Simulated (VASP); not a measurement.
# CoPdO2 (R-3m) in VASP: further runs, part 2 of 3

VASP 6.6.1.

**3. Single point, PBE+U (equal strain along all axes, cell held: +2.0 %, then relaxed in part)**

Contents of INCAR:

```
SYSTEM = CoPdO2
PREC = Accurate
ENCUT = 520
EDIFF = 1E-7
ISMEAR = 0
SIGMA = 0.1
LREAL = .False.
LASPH = .True.
NELM = 150
ALGO = Normal
ISIF = 2
LWAVE = .False.
LCHARG = .True.
LMAXMIX = 4
LDAU = .True.
LDAUTYPE = 2
LDAUL = 2 -1 -1
LDAUU = 3.32 0 0
LDAUJ = 0 0 0
LDAUPRINT = 1
GGA = PE
LELF = .True.
LVHAR = .True.
NBANDS = 58
```

Contents of KPOINTS:

```
regular mesh
0
Gamma
  12 12 2
  0 0 0
```

Contents of POSCAR:

```
CoPdO2
1.0
    2.9234939757      0.0000000000      0.0000000000
   -1.4617469879      2.5318200508      0.0000000000
    0.0000000000      0.0000000000     18.1899256766
Co Pd O
3 3 6
Direct
    0.6666666667      0.3333333333      0.8333333333
    0.3333333333      0.6666666667      0.1666666667
    0.0000000000      0.0000000000      0.5000000000
    0.0000000000      0.0000000000      0.0000000000
    0.6666666667      0.3333333333      0.3333333333
    0.3333333333      0.6666666667      0.6666666667
    0.3333333333      0.6666666667      0.7794388238
    0.0000000000      0.0000000000      0.8872278428
    0.0000000000      0.0000000000      0.1127721572
    0.6666666667      0.3333333333      0.2205611762
    0.6666666667      0.3333333333      0.4461054905
    0.3333333333      0.6666666667      0.5538945095
```

Potentials or basis: VASP PAW PBE potentials, release 64 (Co, Pd, O).

On the command line:

```bash
cat potpaw_PBE.64/Co/POTCAR potpaw_PBE.64/Pd/POTCAR potpaw_PBE.64/O/POTCAR > POTCAR
mpirun -np 1 vasp_std > vasp.out
```

OUTCAR:

```text
SYSTEM = CoPdO2
   PREC = Accurate
   ENCUT = 520
   EDIFF = 1E-7
   ISMEAR = 0
   LREAL = .False.
   LASPH = .True.
   NELM = 150
   ISIF = 2
   GGA = PE

 ion  position               nearest neighbor table
   1  0.667  0.333  0.833-   7 1.95   8 1.95   7 1.95   8 1.95   8 1.95   7 1.95
   2  0.333  0.667  0.167-  10 1.95   9 1.95  10 1.95   9 1.95   9 1.95  10 1.95
   3  0.000  0.000  0.500-  11 1.95  12 1.95  11 1.95  12 1.95  11 1.95  12 1.95
   4  0.000  0.000  0.000-   8 2.05   9 2.05
   5  0.667  0.333  0.333-  10 2.05  11 2.05
   6  0.333  0.667  0.667-   7 2.05  12 2.05
   7  0.333  0.667  0.779-   1 1.95   1 1.95   1 1.95   6 2.05
   8  0.000  0.000  0.887-   1 1.95   1 1.95   1 1.95   4 2.05
   9  0.000  0.000  0.113-   2 1.95   2 1.95   2 1.95   4 2.05
  10  0.667  0.333  0.221-   2 1.95   2 1.95   2 1.95   5 2.05
  11  0.667  0.333  0.446-   3 1.95   3 1.95   3 1.95   5 2.05
  12  0.333  0.667  0.554-   3 1.95   3 1.95   3 1.95   6 2.05

  LATTYP: Found a hexagonal cell.
 ALAT       =     2.9234939757
 C/A-ratio  =     6.2219815836

  Lattice vectors:

 A1 = (   2.9234939757,   0.0000000000,   0.0000000000)
 A2 = (  -1.4617469879,   2.5318200508,   0.0000000000)
 A3 = (   0.0000000000,   0.0000000000,  18.1899256766)

Analysis of symmetry for initial positions (statically):
=====================================================================
 Subroutine PRICEL returns following result:

  LATTYP: Found a trigonal (rhomboedric) cell.
 ALAT       =     6.2938580938
 COS(alpha) =     0.8921201043

  Lattice vectors:

 A1 = (   1.4617469882,  -0.8439400171,  -6.0633085601)
 A2 = (  -1.4617469884,  -0.8439400166,  -6.0633085564)
 A3 = (   0.0000000003,   1.6878800337,  -6.0633085601)

   3 primitive cells build up your supercell.

 Routine SETGRP: Setting up the symmetry group for a
 hexagonal supercell.

 Subroutine GETGRP returns: Found 12 space group operations
 (whereof 12 operations were pure point group operations)
 out of a pool of 24 trial point group operations.

The static configuration has the point symmetry D_3d.

Analysis of symmetry for dynamics (positions and initial velocities):
=====================================================================
 Subroutine PRICEL returns following result:

  LATTYP: Found a trigonal (rhomboedric) cell.
 ALAT       =     6.2938580938
 COS(alpha) =     0.8921201043

  Lattice vectors:

 A1 = (   1.4617469882,  -0.8439400171,  -6.0633085601)
 A2 = (  -1.4617469884,  -0.8439400166,  -6.0633085564)
 A3 = (   0.0000000003,   1.6878800337,  -6.0633085601)

   3 primitive cells build up your supercell.
[... 125 lines left out ...]
   EMIN   =  10.00;   EMAX   =-10.00  energy-range for DOS
   EFERMI =   0.00;   METHOD = LEGACY
   ISMEAR =     0;   SIGMA  =   0.10  broadening in eV -4-tet -1-fermi 0-gaus
   EFERMI_NEDOS =   21; number of points for ismear=-14 and -15
   IALGO  =     38    algorithm
   IMIX   =      4    mixing-type and parameters
     AMIX     =   0.40;   BMIX     =  1.00
     AMIX_MAG =   1.60;   BMIX_MAG =  1.00
  volume/ion in A,a.u.               =      11.22        75.71
  Fermi-wavevector in a.u.,A,eV,Ry     =   1.447151  2.734719 28.493944  2.094246
  Thomas-Fermi vector in A             =   2.565138
   LORBIT       =      0    0 simple, 1 ext, 2 COOP (PROOUT), +10 PAW based schemes
 LDA+U is selected, type is set to LDAUTYPE =  2
   angular momentum for each species LDAUL =     2   -1   -1
   U (eV)           for each species LDAUU =   3.3  0.0  0.0
   J (eV)           for each species LDAUJ =   0.0  0.0  0.0
   GGA     = PE    functional components
   LHFCALC =     F    Hartree Fock is set to
   AEXX    =    0.0000 exact exchange contribution
   IVDW    =     0    specifies the selected vdW correction
   LEPSILON=     F    determine dielectric tensor
   LRPA    =     F    only Hartree local field effects (RPA)
 non-spin polarized calculation
 Gauss-broadening in eV      SIGMA  =   0.10
  energy-cutoff  :      520.00
  volume of cell :      134.64
 maximum number of plane-waves:      3716
 NGX is ok and might be reduce to    24
   NGX = 11   NGY = 11   NGZ = 67

atom =   1  type =  1  l = 2

 onsite density matrix

spin component  1
[... 83 lines left out ...]
  o =  0.3792  v = -0.5135  0.3849  0.0000  0.7155 -0.2762  0.0000  0.0000  0.0000  0.0000  0.0000      0.0000  0.0000  0.0000  0.0000  0.0000  0.0000  0.0000  0.0000  0.0000  0.0000
  o =  0.3792  v =  0.0000  0.0000  0.0000  0.0000  0.0000 -0.5135  0.3849  0.0000  0.7155 -0.2762      0.0000  0.0000  0.0000  0.0000  0.0000  0.0000  0.0000  0.0000  0.0000  0.0000
  o =  0.3792  v = -0.2762 -0.7155 -0.0000  0.3849  0.5135  0.0000  0.0000  0.0000  0.0000  0.0000      0.0000  0.0000  0.0000  0.0000  0.0000  0.0000  0.0000  0.0000  0.0000  0.0000
  o =  0.3792  v =  0.0000  0.0000  0.0000  0.0000  0.0000 -0.2762 -0.7155 -0.0000  0.3849  0.5135      0.0000  0.0000  0.0000  0.0000  0.0000  0.0000  0.0000  0.0000  0.0000  0.0000
  o =  0.9620  v =  0.0000  0.0000  0.0000  0.0000  0.0000  0.7155  0.2762 -0.0000  0.5135  0.3848      0.0000  0.0000  0.0000  0.0000  0.0000  0.0000  0.0000  0.0000  0.0000  0.0000
  o =  0.9620  v =  0.7155  0.2762 -0.0000  0.5135  0.3848  0.0000  0.0000  0.0000  0.0000  0.0000      0.0000  0.0000  0.0000  0.0000  0.0000  0.0000  0.0000  0.0000  0.0000  0.0000
  o =  0.9620  v =  0.0000  0.0000  0.0000  0.0000  0.0000 -0.3848  0.5135 -0.0000 -0.2762  0.7155      0.0000  0.0000  0.0000  0.0000  0.0000  0.0000  0.0000  0.0000  0.0000  0.0000
  o =  0.9620  v = -0.3848  0.5135 -0.0000 -0.2762  0.7155  0.0000  0.0000  0.0000  0.0000  0.0000      0.0000  0.0000  0.0000  0.0000  0.0000  0.0000  0.0000  0.0000  0.0000  0.0000
  o =  0.9643  v =  0.0000  0.0000  1.0000  0.0000  0.0000  0.0000  0.0000  0.0000  0.0000  0.0000      0.0000  0.0000  0.0000  0.0000  0.0000  0.0000  0.0000  0.0000  0.0000  0.0000
  o =  0.9643  v =  0.0000  0.0000  0.0000  0.0000  0.0000  0.0000  0.0000  1.0000  0.0000  0.0000      0.0000  0.0000  0.0000  0.0000  0.0000  0.0000  0.0000  0.0000  0.0000  0.0000

 number of electron      92.9999978 magnetization

 Free energy of the ion-electron system (eV)
  ---------------------------------------------------
  ext. energy  EPLUGINS =         0.00000000
  ---------------------------------------------------
  free energy    TOTEN  =       -70.24081837 eV

  energy without entropy =      -70.21616403  energy(sigma->0) =      -70.22849120

 E-fermi :   6.5335     XC(G=0): -11.9491

 val. band max:        6.5279818150   @ k =   0.3333   0.0833   0.0000
 cond. band min:       6.5455387944   @ k =   0.2500   0.1667   0.5000
 fundamental gap:      0.0175569794
 Fermi energy:         6.5334751190

 k-point     1 :       0.0000    0.0000    0.0000
  band No.  band energies     occupation
      1     -13.5154      2.00000
      2     -13.4231      2.00000
      3     -13.4231      2.00000
      4     -12.0087      2.00000
      5     -12.0087      2.00000
      6     -11.8615      2.00000
[... 1453 lines left out ...]
     57      10.4310      0.00000
     58      15.3843      0.00000

 [... further k-points ...]

------------------------ aborting loop because EDIFF is reached ----------------------------------------

  FORCE on cell =-STRESS in cart. coord.  units (eV):
  Direction    XX          YY          ZZ          XY          YZ          ZX
  --------------------------------------------------------------------------------------
  -------------------------------------------------------------------------------------
  Total       -8.5709726     -8.5709726    -11.3874487      0.0000000      0.0000000     -0.0000000
  in kB     -101.9940238   -101.9940238   -135.5099088      0.0000000      0.0000000     -0.0000000
  external PRESSURE =    -113.1659855 kB  Pullay stress =       0.0000000 kB

 VOLUME and BASIS-vectors are now :
 -----------------------------------------------------------------------------
  energy-cutoff  :      520.00
  volume of cell :      134.64
      direct lattice vectors                 reciprocal lattice vectors
     2.923493976  0.000000000  0.000000000     0.342056460  0.197486389  0.000000000
    -1.461746988  2.531820051  0.000000000     0.000000000  0.394972778  0.000000000
     0.000000000  0.000000000 18.189925677     0.000000000  0.000000000  0.054975486

 POSITION                                       TOTAL-FORCE (eV/Angst)
 -----------------------------------------------------------------------------------
      1.46175      0.84394     15.15827         0.000000     -0.000000     -0.000000
     -0.00000      1.68788      3.03165         0.000000     -0.000000      0.000000
      0.00000      0.00000      9.09496         0.000000     -0.000000      0.000000
      0.00000      0.00000      0.00000         0.000000     -0.000000      0.000000
      1.46175      0.84394      6.06331         0.000000     -0.000000     -0.000000
     -0.00000      1.68788     12.12662         0.000000     -0.000000      0.000000
     -0.00000      1.68788     14.17793        -0.000000      0.000000      0.044254
      0.00000      0.00000     16.13861         0.000000     -0.000000     -0.044254
      0.00000      0.00000      2.05132        -0.000000      0.000000      0.044254
      1.46175      0.84394      4.01199         0.000000     -0.000000     -0.044254
      1.46175      0.84394      8.11463        -0.000000      0.000000      0.044254
     -0.00000      1.68788     10.07530         0.000000     -0.000000     -0.044254
 -----------------------------------------------------------------------------------
    total drift:                                0.000000      0.000000      0.000000

  FREE ENERGIE OF THE ION-ELECTRON SYSTEM (eV)
  ---------------------------------------------------
  free  energy   TOTEN  =       -70.2408183709 eV

  energy  without entropy=      -70.2161640343  energy(sigma->0) =      -70.22849120
```

It took 14 min on 1 thread of Intel Xeon Platinum 8259CL at 2.50GHz (Skylake/Cascade Lake), shared host; peak memory 0.43 GiB.

What came out:

```
Free energy            : -70.2408 eV
Pressure               : -11.3 GPa
Largest force          : 0.044 eV/Å
Band gap on the k mesh : zero (an odd number of electrons rules out a gap without spin polarisation)
```

Forces on the atoms (eV/Å):
```
Co   0.000  0.000  0.000
Co   0.000  0.000  0.000
Co   0.000  0.000  0.000
Pd   0.000  0.000  0.000
Pd   0.000  0.000  0.000
Pd   0.000  0.000  0.000
O    0.000  0.000  0.044
O    0.000  0.000 -0.044
O    0.000  0.000  0.044
O    0.000  0.000 -0.044
O    0.000  0.000  0.044
O    0.000  0.000 -0.044
```

Stress tensor (GPa, compression positive):
```
-10.20   0.00   0.00
  0.00 -10.20   0.00
  0.00   0.00 -13.55
```

Levels at points of the mesh, in eV from the Fermi level:
| k point | band 44 | band 45 | band 46 | band 47 | band 48 | band 49 | band 50 | band 51 |
| --- | --- | --- | --- | --- | --- | --- | --- | --- |
| (0.00, 0.00, 0.00) | -1.39 | -0.84 | -0.84 | -0.84 | -0.84 | 2.00 | 2.00 | 2.00 |
| (0.50, 0.00, 0.00) | -0.40 | -0.40 | 0.17 | 0.50 | 0.50 | 1.61 | 1.61 | 1.93 |
| (0.00, 0.00, 0.50) | -1.17 | -1.17 | -1.17 | -0.69 | -0.69 | 1.93 | 1.93 | 2.11 |
| (0.50, 0.00, 0.50) | -0.40 | -0.40 | 0.26 | 0.26 | 0.66 | 1.44 | 1.86 | 1.86 |

Eigenvalues of the final occupation matrices:
| site | spin | trace | eigenvalues |
| --- | --- | --- | --- |
| site 1 d | 1 | 3.65 | 0.38 0.38 0.96 0.96 0.96 |
| site 1 d | 2 | 3.65 | 0.38 0.38 0.96 0.96 0.96 |
| site 2 d | 1 | 3.65 | 0.38 0.38 0.96 0.96 0.96 |
| site 2 d | 2 | 3.65 | 0.38 0.38 0.96 0.96 0.96 |
| site 3 d | 1 | 3.65 | 0.38 0.38 0.96 0.96 0.96 |
| site 3 d | 2 | 3.65 | 0.38 0.38 0.96 0.96 0.96 |

Caveat: the cell differs from its parent crystal (equal strain along all axes, cell held: +2.0 %, then relaxed in part); the cell stands under tension; an odd number of electrons without spin polarisation forces a metal; a magnetic or distorted state may lie lower; the run has no spin polarisation; U without spin polarisation on a metal has little footing. Spin polarisation is off, so any magnetic state and its effect on volume and gap are missing.

(Continued in part 3 of 3.)

The gap in the log of VASP goes by the Fermi energy; the results here count the filled bands.